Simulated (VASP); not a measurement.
Write the native input for VASP 6.6.1 that does the following.

```
Task                   : single point
Functional             : PBEsol
Dispersion             : D3(BJ)
Potentials or basis    : VASP PAW PBE potentials, release 64 (Sn_d, S)
Cutoff                 : 400 eV
k mesh                 : 6 × 6 × 3
Occupations            : gaussian, width 0.05 eV
Spin                   : no spin polarisation
Dipole correction      : no
Further INCAR settings : ALGO = Normal; EDIFF = 1e-06; NBANDS = 20
```

The structure of SnS2 (Berndtite-2T) lies in POSCAR:

```
SnS2
1.0
    3.6151330000      0.0011800000      0.0109100000
   -1.8065440000      3.1115540000     -0.0526340000
    0.0175930000     -0.0878470000      5.9827600000
Sn S
1 2
Direct
    0.0010325680     -0.0003391965     -0.0000934550
    0.6563289892      0.3286491537      0.7439645866
    0.3401912283      0.6730309382      0.2525701890
```

These files were run (other wordings do the same):

INCAR

```
PREC     = Accurate       # precision mode
ENCUT    = 400            # plane-wave cutoff, eV
EDIFF    = 1E-6           # SCF threshold, eV
ISMEAR   = 0              # smearing method
SIGMA    = 0.05           # smearing width, eV
LREAL    = F              # projectors in reciprocal space
LASPH    = T              # aspherical terms in the spheres
NELM     = 120            # most SCF steps
ALGO     = Normal         # electronic algorithm
ISIF     = 2              # what is computed and relaxed
LWAVE    = F              # write WAVECAR
LCHARG   = F              # write CHGCAR
GGA      = PS             # functional
IVDW     = 12             # dispersion correction
NBANDS   = 20             # bands
GGA_COMPAT= F
```

KPOINTS

```
Automatic mesh
0
Gamma
  6 6 3
```

Potentials or basis: VASP PAW PBE potentials, release 64 (Sn_d, S).

Run with:

```sh
$ cat potpaw_PBE.64/Sn_d/POTCAR potpaw_PBE.64/S/POTCAR > POTCAR
$ mpirun -np 1 vasp_std > vasp.out
```

Results of the run:

| Quantity | Value |
| --- | --- |
| Pressure | -1.9 GPa |
| Largest force | 0.470 eV/Å |
| Band gap on the k mesh | 1.24 eV, indirect (least direct gap 1.76 eV) |
| Dispersion energy per atom | -0.287 eV |

Caveat: the PAW data sets were made with another functional, which shifts forces and pressure a little; spin-orbit coupling is left out, which moves the levels of the heavy elements.

Run time: 16 s on 1 thread of Intel(R) Xeon(R) 6975P-C (Granite Rapids), with other jobs on the host, peak memory 0.19 GiB.
